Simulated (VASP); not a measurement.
# LaOF: single point with LDA

Slab: LaOF, a slab with vacuum.

```
La F O
1.0
    -4.25036    0.00000    0.00000
     2.57973    6.59718    0.00000
     0.00000    0.00000  -18.57316
La F O
2 2 2
Direct
  0.40363 0.30818 0.46304
  0.12977 0.73491 0.54211
  0.25243 0.96273 0.43628
  0.29509 0.09994 0.56057
  0.57956 0.65321 0.49283
  0.91944 0.40010 0.52077
```

```
Program             : VASP 6.6.1
Task                : single point
Functional          : LDA
Potentials or basis : VASP PAW LDA potentials, release 64 (La, F, O)
Cutoff              : 520 eV
k mesh              : 4 × 2 × 1
Occupations         : fermi-dirac, width 0.1 eV
Spin                : no spin polarisation
```

| Quantity | Value |
| --- | --- |
| Largest force | 2.956 eV/Å |
| Band gap on the k mesh | 2.87 eV, indirect (least direct gap 2.94 eV) |

Forces in eV/Å, atoms in the order of the input:
```
La   0.088  0.819 -2.839
La   0.036 -0.362  2.607
F   -0.083 -0.013  0.118
F    0.214 -0.319 -0.453
O   -0.062  0.204 -0.878
O   -0.193 -0.328  1.444
```

Levels at points of the mesh, in eV from the valence-band top:
| k point | band 21 | band 22 | band 23 | band 24 | band 25 | band 26 | band 27 | band 28 |
| --- | --- | --- | --- | --- | --- | --- | --- | --- |
| (0.00, 0.00, 0.00) | -1.39 | -0.50 | -0.33 | -0.07 | 2.87 | 3.38 | 3.99 | 4.18 |
| (0.50, 0.00, 0.00) | -0.57 | -0.49 | -0.42 | -0.23 | 3.63 | 3.83 | 4.18 | 4.25 |
| (0.00, 0.50, 0.00) | -1.26 | -0.68 | -0.28 | -0.23 | 3.25 | 3.44 | 4.04 | 4.23 |
| (0.50, 0.50, 0.00) | -0.55 | -0.52 | -0.39 | -0.25 | 3.62 | 3.80 | 4.20 | 4.24 |

It took 2.7 min on 1 thread of Intel(R) Xeon(R) 6975P-C (Granite Rapids), with other jobs on the host, peak memory 0.44 GiB.

Caveat: the k points lie up to 0.48 Å⁻¹ apart; spin-orbit coupling is left out, which moves the levels of the heavy elements.
